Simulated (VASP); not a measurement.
A run of VASP 6.6.1:

INCAR

```
PREC = Accurate
ENCUT = 500
EDIFF = 1E-6
ISMEAR = 0
SIGMA = 0.02
LREAL = False
LASPH = True
NELM = 120
ALGO = Normal
ISIF = 2
LWAVE = False
LCHARG = False
NBANDS = 26
GGA_COMPAT = False
```

Contents of KPOINTS:

```
regular mesh
0
Gamma
  9 9 4
```

The input POSCAR:

```
CdS
1.0
    4.0740046453      0.0000000000      0.0000000000
   -2.0370023226      3.5281915180      0.0000000000
    0.0000000000      0.0000000000      6.6382318924
Cd S
2 2
Direct
    0.3333333333      0.6666666667      0.0004501289
    0.6666666667      0.3333333333      0.5004501289
    0.3333333333      0.6666666667      0.3765498711
    0.6666666667      0.3333333333      0.8765498711
```

Potentials or basis: VASP PAW LDA potentials, release 64 (Cd, S).

Run with:

```console
$ cat potpaw_LDA.64/Cd/POTCAR potpaw_LDA.64/S/POTCAR > POTCAR
$ mpirun -np 1 vasp_std > vasp.out
```

Hardware: 1 thread of Intel Xeon 8481C, on a shared host.

**Question.** Estimate the wall time of this run.

**Answer.** It took 2.6 min on 1 thread of Intel Xeon 8481C (shared host), peak memory 0.21 GiB. Counts: scf iterations 18, k points 36.
